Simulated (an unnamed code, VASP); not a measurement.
## ZrBiS in VASP and in the unnamed code

```
CELL_PARAMETERS angstrom
3.93179 0.00000 0.00000
0.00000 3.93179 0.00000
0.00000 0.00000 8.71311
ATOMIC_POSITIONS crystal
Bi 0.00000 0.00000 0.00000
Bi 0.50000 0.50000 0.00000
Zr 0.00000 0.50000 0.27700
Zr 0.50000 0.00000 0.72300
S 0.00000 0.50000 0.62200
S 0.50000 0.00000 0.37800
```

Alike in both runs: task single point; functional r2SCAN; k mesh 9 × 9 × 4; no spin polarisation.

```csv
,VASP,unnamed code
version,VASP 6.6.1,unnamed code
potentials or method,"VASP PAW PBE potentials, release 64 (Bi_d, Zr_sv, S)",PAW plane waves
plane-wave cutoff (eV),520,500
occupations,"fermi-dirac, width 0.1 eV",fermi-dirac
valence electrons in the cell,66,66
```

VASP gave:

- pressure (GPa): 6.3
- traceless stress, the component that is largest in VASP (GPa): -12.87
- rms of the force components (eV/Å): 0.492

Q: Which values does the unnamed code return?

A: Pressure (GPa): 6.3; traceless stress, the component that is largest in VASP (GPa): -12.86; rms of the force components (eV/Å): 0.489.

VASP's potentials were made for PBE, not for r2SCAN. Atom by atom the forces differ by 0.004 eV/Å (rms over components).

Neither program's run includes spin-orbit coupling.
